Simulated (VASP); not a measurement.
# Ho2O (I4_1/amd) in VASP: single point with PBE

Aim: the single point of Ho2O with PBE.

All numbers are computed with VASP 6.6.1; they aren't measurements. Logs are shortened: lines on timing, memory, paths and dates and some standing lists are left out, and cuts for length are marked.

## Step 1: The cell of the first run

Symmetry: I4_1/amd, No. 141, tetragonal system. Conventional cell: a = 4.718 Å, b = 4.718 Å, c = 10.521 Å, α = 90.00°, β = 90.00°, γ = 90.00°. Within 3.1 Å of Ho (site symmetry 2mm) lie 3 O at 2.36 to 2.47 Å. Within 3.1 Å of O (site symmetry -4m2) lie 6 Ho at 2.36 to 2.47 Å.

The cell was generated, and may not be a known phase.

## Step 2: Single point, PBE

The input, INCAR:

```
  PREC = Accurate
  ENCUT = 600
  EDIFF = 1E-6
  ISMEAR = 0
  SIGMA = 0.1
  LREAL = F
  LASPH = T
  NELM = 200
  ALGO = Normal
  ISIF = 2
  LWAVE = F
  LCHARG = F
  GGA = PE
  NBANDS = 33
  GGA_COMPAT = F
  LMAXMIX = 6
```

The input, KPOINTS:

```
Automatic mesh
0
Gamma
  10 10 10
```

The input, POSCAR:

```
Ho2O
1.0
   -2.3591844461      2.3591844461      5.2604851876
    2.3591844461     -2.3591844461      5.2604851876
    2.3591844461      2.3591844461     -5.2604851876
Ho O
4 2
Direct
    0.0147811055      0.5147811055      0.5000000000
    0.4852188945      0.9852188945      0.5000000000
    0.2647811055      0.2647811055      0.0000000000
    0.7352188945      0.7352188945      0.0000000000
    0.2500000000      0.7500000000      0.5000000000
    0.5000000000      0.5000000000      0.0000000000
```

Potentials or basis: VASP PAW PBE potentials, release 64 (Ho_3, O), 4f in core.

Command:

```bash
cat potpaw_PBE.64/Ho_3/POTCAR potpaw_PBE.64/O/POTCAR > POTCAR
mpirun -np 1 vasp_std > vasp.out
```

OUTCAR:

```text
PREC = Accurate
   ENCUT = 600
   EDIFF = 1E-6
   ISMEAR = 0
   LREAL = F
   LASPH = T
   NELM = 200
   ISIF = 2
   GGA = PE

 ion  position               nearest neighbor table
   1  0.015  0.515  0.500-   6 2.36   6 2.36   5 2.47   4 3.31   4 3.31   2 3.35   2 3.35   2 3.35
                             2 3.35   3 3.53   3 3.53   3 3.53   3 3.53   4 3.77   4 3.77
   2  0.485  0.985  0.500-   6 2.36   6 2.36   5 2.47   3 3.31   3 3.31   1 3.35   1 3.35   1 3.35
                             1 3.35   4 3.53   4 3.53   4 3.53   4 3.53   3 3.77   3 3.77
   3  0.265  0.265  0.000-   5 2.36   5 2.36   6 2.47   2 3.31   2 3.31   4 3.35   4 3.35   4 3.35
                             4 3.35   1 3.53   1 3.53   1 3.53   1 3.53   2 3.77   2 3.77
   4  0.735  0.735  0.000-   5 2.36   5 2.36   6 2.47   1 3.31   1 3.31   3 3.35   3 3.35   3 3.35
                             3 3.35   2 3.53   2 3.53   2 3.53   2 3.53   1 3.77   1 3.77
   5  0.250  0.750  0.500-   3 2.36   4 2.36   3 2.36   4 2.36   2 2.47   1 2.47
   6  0.500  0.500  0.000-   1 2.36   2 2.36   1 2.36   2 2.36   3 2.47   4 2.47

  LATTYP: Found a body centered tetragonal cell.
 ALAT       =     4.7183688922
 C/A-ratio  =     2.2297897039

  Lattice vectors:

 A1 = (  -2.3591844461,   2.3591844461,   5.2604851876)
 A2 = (   2.3591844461,  -2.3591844461,   5.2604851876)
 A3 = (   2.3591844461,   2.3591844461,  -5.2604851876)

Analysis of symmetry for initial positions (statically):
=====================================================================
 Subroutine PRICEL returns:
 Original cell was already a primitive cell.

 Routine SETGRP: Setting up the symmetry group for a
 body centered tetragonal supercell.

 Subroutine GETGRP returns: Found 16 space group operations
 (whereof  8 operations were pure point group operations)
 out of a pool of 16 trial point group operations.

The static configuration has the point symmetry D_2d.
 The point group associated with its full space group is D_4h.

Analysis of symmetry for dynamics (positions and initial velocities):
=====================================================================
 Subroutine PRICEL returns:
 Original cell was already a primitive cell.

 Routine SETGRP: Setting up the symmetry group for a
 body centered tetragonal supercell.

 Subroutine GETGRP returns: Found 16 space group operations
 (whereof  8 operations were pure point group operations)
 out of a pool of 16 trial point group operations.

The dynamic configuration has the point symmetry D_2d.
[... 111 lines left out ...]
   NSW    =      0    number of steps for IOM
   IBRION =     -1    ionic relax: 0-MD 1-quasi-New 2-CG
   NFREE  =      0    steps in history (QN), initial steepest desc. (CG)
   ISIF   =      2    stress and relaxation
   ISYM   =      2    0-nonsym 1-usesym 2-fastsym
   POTIM  = 0.5000    time-step for ionic-motion
   TEBEG  =    0.0;   TEEND  =   0.0 temperature during run
   PSTRESS=    0.0 pullay stress
   NELECT =      48.0000    total number of electrons
   NUPDOWN=      -1.0000    fix difference up-down
   EMIN   =  10.00;   EMAX   =-10.00  energy-range for DOS
   EFERMI =   0.00;   METHOD = LEGACY
   ISMEAR =     0;   SIGMA  =   0.10  broadening in eV -4-tet -1-fermi 0-gaus
   EFERMI_NEDOS =   21; number of points for ismear=-14 and -15
   IALGO  =     38    algorithm
   IMIX   =      4    mixing-type and parameters
     AMIX     =   0.40;   BMIX     =  1.00
     AMIX_MAG =   1.60;   BMIX_MAG =  1.00
  volume/ion in A,a.u.               =      19.52       131.72
  Fermi-wavevector in a.u.,A,eV,Ry     =   1.216052  2.298005 20.120048  1.478782
  Thomas-Fermi vector in A             =   2.351418
   LORBIT       =      0    0 simple, 1 ext, 2 COOP (PROOUT), +10 PAW based schemes
   GGA     = PE    functional components
   LHFCALC =     F    Hartree Fock is set to
   AEXX    =    0.0000 exact exchange contribution
   IVDW    =     0    specifies the selected vdW correction
   LEPSILON=     F    determine dielectric tensor
   LRPA    =     F    only Hartree local field effects (RPA)
 non-spin polarized calculation
 Gauss-broadening in eV      SIGMA  =   0.10
  energy-cutoff  :      600.00
  volume of cell :      117.11
 maximum number of plane-waves:      3937
 NGX is ok and might be reduce to    50
   NGX = 25   NGY = 25   NGZ = 25

 number of electron      47.9999995 magnetization

 Free energy of the ion-electron system (eV)
  ---------------------------------------------------
  ext. energy  EPLUGINS =         0.00000000
  ---------------------------------------------------
  free energy    TOTEN  =       -39.31894215 eV

  energy without entropy =      -39.29847495  energy(sigma->0) =      -39.30870855

 E-fermi :   4.4277     XC(G=0): -10.7707

 val. band max:        4.4199849162   @ k =  -0.4000   0.2000   0.0000
 cond. band min:       4.4459332365   @ k =   0.3000   0.3000   0.1000
 fundamental gap:      0.0259483203
 Fermi energy:         4.4276995477

 k-point     1 :       0.0000    0.0000    0.0000
  band No.  band energies     occupation
      1     -19.9991      2.00000
      2     -19.9642      2.00000
      3     -19.9642      2.00000
      4     -19.8568      2.00000
      5     -19.8568      2.00000
      6     -19.6363      2.00000
[... 853 lines left out ...]
     32       8.0468      0.00000
     33       8.5556      0.00000

 [... further k-points ...]

------------------------ aborting loop because EDIFF is reached ----------------------------------------

  FORCE on cell =-STRESS in cart. coord.  units (eV):
  Direction    XX          YY          ZZ          XY          YZ          ZX
  --------------------------------------------------------------------------------------
  -------------------------------------------------------------------------------------
  Total        0.5653569      0.5653569      0.4352718      0.0000000      0.0000000      0.0000000
  in kB        7.7343478      7.7343478      5.9547220      0.0000000      0.0000000      0.0000000
  external PRESSURE =       7.1411392 kB  Pullay stress =       0.0000000 kB

 VOLUME and BASIS-vectors are now :
 -----------------------------------------------------------------------------
  energy-cutoff  :      600.00
  volume of cell :      117.11
      direct lattice vectors                 reciprocal lattice vectors
    -2.359184446  2.359184446  5.260485188     0.000000000  0.211937647  0.095048267
     2.359184446 -2.359184446  5.260485188     0.211937647  0.000000000  0.095048267
     2.359184446  2.359184446 -5.260485188     0.211937647  0.211937647  0.000000000

 POSITION                                       TOTAL-FORCE (eV/Angst)
 -----------------------------------------------------------------------------------
      2.35918      0.00000      0.15551         0.000000      0.000000     -0.009085
      2.35918      0.00000      5.10497        -0.000000     -0.000000      0.009085
      0.00000      0.00000      2.78575        -0.000000     -0.000000     -0.009085
      0.00000      0.00000      7.73522         0.000000      0.000000      0.009085
      2.35918      0.00000      2.63024         0.000000      0.000000     -0.000000
      0.00000      0.00000      5.26049         0.000000      0.000000     -0.000000
 -----------------------------------------------------------------------------------
    total drift:                                0.000000      0.000000     -0.000000

  FREE ENERGIE OF THE ION-ELECTRON SYSTEM (eV)
  ---------------------------------------------------
  free  energy   TOTEN  =       -39.3189421485 eV

  energy  without entropy=      -39.2984749486  energy(sigma->0) =      -39.30870855
```

OSZICAR:

```text
N       E                     dE             d eps       ncg     rms          rms(c)
DAV:   1     0.616826894088E+03    0.61683E+03   -0.19824E+04  7092   0.159E+03
DAV:   2     0.628479730091E+02   -0.55398E+03   -0.53322E+03  9849   0.756E+02
DAV:   3    -0.321118398168E+02   -0.94960E+02   -0.89247E+02 11023   0.237E+02
DAV:   4    -0.417005648925E+02   -0.95887E+01   -0.90802E+01 11023   0.710E+01
DAV:   5    -0.422941698692E+02   -0.59360E+00   -0.58197E+00 11400   0.237E+01    0.399E+01
DAV:   6    -0.393662980420E+02    0.29279E+01   -0.18166E+01 11120   0.235E+01    0.317E+01
DAV:   7    -0.393174259885E+02    0.48872E-01   -0.19895E+00 10848   0.102E+01    0.164E+01
DAV:   8    -0.393232673393E+02   -0.58414E-02   -0.17550E-01 10624   0.451E+00    0.167E+00
DAV:   9    -0.393190489546E+02    0.42184E-02   -0.37510E-02 11136   0.123E+00    0.372E-01
DAV:  10    -0.393190769899E+02   -0.28035E-04   -0.28082E-03 11064   0.596E-01    0.244E-01
DAV:  11    -0.393189387874E+02    0.13820E-03   -0.75103E-04 11992   0.209E-01    0.150E-02
DAV:  12    -0.393189434427E+02   -0.46553E-05   -0.62012E-05 11120   0.661E-02    0.177E-02
DAV:  13    -0.393189422700E+02    0.11728E-05   -0.23548E-06  7488   0.167E-02    0.389E-03
DAV:  14    -0.393189421485E+02    0.12148E-06   -0.62605E-07  6120   0.130E-02
   1 F= -.39318942E+02 E0= -.39308709E+02  d E =-.204672E-01
```

Wall time 7.7 min (1 thread of Intel Xeon 6975P-C (Granite Rapids), shared host); peak memory 0.6 GiB.

What came out:

| Property | Result |
| --- | --- |
| Free energy | -39.3189 eV |
| Pressure | 0.7 GPa |
| Largest force | 0.009 eV/Å |
| Band gap on the k mesh | zero (bands 24 and 25 overlap by 1.43 eV) |

Forces in eV/Å, atoms in the order of the input:
```
Ho   0.000  0.000 -0.009
Ho   0.000  0.000  0.009
Ho   0.000  0.000 -0.009
Ho   0.000  0.000  0.009
O    0.000  0.000  0.000
O    0.000  0.000  0.000
```

Levels at points of the mesh, in eV from the Fermi level:
| k point | band 21 | band 22 | band 23 | band 24 | band 25 | band 26 | band 27 | band 28 |
| --- | --- | --- | --- | --- | --- | --- | --- | --- |
| (0.00, 0.00, 0.00) | -4.06 | -1.44 | -1.29 | 0.47 | 0.47 | 1.08 | 1.08 | 1.13 |
| (0.50, 0.00, 0.00) | -1.67 | -1.31 | -0.51 | -0.08 | -0.01 | 0.81 | 1.33 | 1.74 |
| (0.50, 0.50, 0.00) | -0.86 | -0.86 | -0.42 | -0.42 | 0.97 | 0.97 | 1.36 | 1.36 |
| (0.50, 0.50, 0.50) | -2.60 | -2.60 | -1.41 | -1.41 | -0.32 | -0.32 | 2.19 | 2.19 |

Caveat: spin-orbit coupling is left out, which moves the levels of the heavy elements; the 4f electrons are frozen in the core, so they carry no moment and show no levels; the run has no spin polarisation. With open d or f shells a metallic result of PBE can be an artefact of self-interaction; +U or a hybrid may open a gap.

The gap in the log of VASP goes by the Fermi energy; the results here count the filled bands.